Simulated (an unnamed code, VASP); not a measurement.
**One calculation of YN, two programs**

POSCAR

```
YN
1.0
    0.0000000000      2.6337218759      2.6337218759
    2.6337218759      0.0000000000      2.6337218759
    2.6337218759      2.6337218759      0.0000000000
Y N
1 1
Direct
    0.0000000000      0.0000000000      0.0000000000
    0.2500000000      0.2500000000      0.2500000000
```

INCAR.step1

```
PREC = Accurate ; ENCUT = 520
EDIFF = 1E-5 ; ISMEAR = 0
SIGMA = 0.01 ; LREAL = F
LASPH = T ; NELM = 120
ALGO = Normal ; ISIF = 2
LWAVE = T ; LCHARG = F
NBANDS = 15 ; GGA = PE
GGA_COMPAT = F
```

Contents of INCAR.step2:

```
PREC = Accurate ; ENCUT = 520
EDIFF = 1E-6 ; ISMEAR = 0
SIGMA = 0.01 ; LREAL = F
LASPH = T ; NELM = 120
ALGO = Normal ; ISIF = 2
LWAVE = F ; LCHARG = F
GGA = PE ; LHFCALC = T
HFSCREEN = 0.2079 ; PRECFOCK = Normal
NBANDS = 15 ; ISTART = 1
GGA_COMPAT = F
```

Contents of KPOINTS:

```
regular mesh
0
Gamma
  4 4 4
```

Input for the unnamed code:

```yaml
crystal:
  lattice:
    - [0.0, 2.6337218759, 2.6337218759]
    - [2.6337218759, 0.0, 2.6337218759]
    - [2.6337218759, 2.6337218759, 0.0]
  atoms:
    - { symbol: "Y", position: [0.0, 0.0, 0.0] }
    - { symbol: "N", position: [0.25, 0.25, 0.25] }
kpoints:
  mp_grid: { grid: [4, 4, 4] }
  band_path:
    path:
      - [0.0, 0.0, 0.0]
      - [-0.5, -0.5, 0.0]
      - [-0.375, -0.375, 0.25]
      - [-0.375, 0.0, 0.375]
      - [0.0, 0.0, 0.5]
      - [-0.5, -0.25, 0.25]
      - [0.239583, -0.5, -0.260417]
    npoints: 1
hamiltonian:
  xc: hse06
scf:
  occupations: { method: fixed }
  n_extra_bands: 4
output:
  forces: true
  stress: true
  eigenvalues: true
```

Alike in both runs: task single point; functional HSE06; k mesh 4 × 4 × 4; no spin polarisation.

|  | VASP | unnamed code |
| --- | --- | --- |
| version | VASP 6.6.1 | unnamed code |
| potentials or method | VASP PAW PBE potentials, release 64 (Y_sv, N) | plane waves, PAW |
| plane-wave cutoff (eV) | 520 | 420 |
| occupations | gaussian, width 0.01 eV | fixed |
| valence electrons in the cell | 16 | 16 |

```csv
,VASP,unnamed code,unnamed code less VASP
gap on the k mesh at the Fermi level (eV),3.04,3.06,+0.018
pressure (GPa),-1.3,-1.1,+0.26
```

The unnamed code's warnings: stress exchange threshold loose, stress scf threshold loose.

The k mesh is coarse, so the values compare programs but aren't converged.

How long it took:

- unnamed code: 7.1 s of wall time on 4 threads of an Arm Neoverse V1, started by `dft run input.yaml --threads 4 --pin off --max-ram 3686MiB --backend cpu --events-out ev --progress --plain --runs-dir out`.

Each time is that of a single run on a shared host, so it is rough. A run may also have computed things that aren't shown. The unnamed code was a development build. These times show the scale of the cost.
